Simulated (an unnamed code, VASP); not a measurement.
SiO2: VASP beside the unnamed code

```
Si O
1.0
     2.59897    0.00000    0.00000
    -1.29948    2.25077    0.00000
     0.00000    0.00000   28.12908
Si O
1 2
Direct
  0.33333 0.66667 0.31995
  0.66667 0.33333 0.35799
  0.66667 0.33333 0.28192
```

Alike in both runs: task single point; functional r2SCAN; k mesh 12 × 12 × 1; no spin polarisation.

|  | VASP | unnamed code |
| --- | --- | --- |
| version | VASP 6.6.1 | unnamed code |
| potentials or method | VASP PAW PBE potentials, release 64 (Si, O) | plane waves, PAW |
| plane-wave cutoff (eV) | 520 | 500 |
| occupations | gaussian, width 0.01 eV | fixed |
| valence electrons in the cell | 16 | 16 |

```tsv
	VASP	unnamed code	unnamed code less VASP
gap on the k mesh at the Fermi level (eV)	4.22	4.27	+0.052
rms of the force components (eV/Å)	0.022	0.001	-0.0212
```

VASP's potentials were made for PBE, not for r2SCAN. Atom by atom the forces differ by 0.022 eV/Å (rms over components).

How long it took:

- unnamed code: 5.3 s of wall time on 2 threads of an AMD EPYC 7R13 (Zen 3), started by `dft run input.yaml --threads 2 --pin off --max-ram 18432MiB --backend cpu --events-out ev --progress --plain --runs-dir out`.

Each run was timed once on a host shared with other jobs, which can slow it. A time includes anything else that the run computed. The unnamed code was a development build.
